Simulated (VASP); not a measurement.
## MnS (Browneite): single point with PBE

The system is MnS (Browneite).

```
CELL_PARAMETERS angstrom
0.00000 2.52150 2.52150
2.52150 0.00000 2.52150
2.52150 2.52150 0.00000
ATOMIC_POSITIONS crystal
Mn 0.00000 0.00000 0.00000
S 0.25000 0.25000 0.25000
```

This cell differs from its parent crystal: volume scaled by 1.040.

```
Program                : VASP 6.6.1
Task                   : single point
Functional             : PBE
Potentials or basis    : VASP PAW PBE potentials, release 64 (Mn_pv, S)
Cutoff                 : 520 eV
k mesh                 : 10 × 10 × 10
Occupations            : gaussian, width 0.05 eV
Spin                   : no spin polarisation
Dipole correction      : no
Further INCAR settings : ALGO = Normal; EDIFF = 1e-07; NBANDS = 16
```

```json
{"Pressure": "-4.6 GPa"}
```

Levels at points of the mesh, in eV from the Fermi level:
```
           k point  band 7  band 8  band 9  band 10  band 11  band 12
(0.00, 0.00, 0.00)   -4.46   -0.65   -0.65     3.42     3.42     3.42
(0.50, 0.00, 0.00)   -4.20   -0.42   -0.42    -0.24     1.81     1.81
(0.50, 0.50, 0.00)   -3.92   -1.47   -0.15    -0.05     0.30     0.30
```

Wall time 74 s on 1 thread of AMD EPYC 7R13, with other jobs on the host, peak memory 0.14 GiB.

Caveat: the run has no spin polarisation; semilocal functionals often make such compounds metallic where correlation or magnetic order opens a gap, which also shifts bond lengths. Spin polarisation is off, so any magnetic state and its effect on volume and gap are missing.
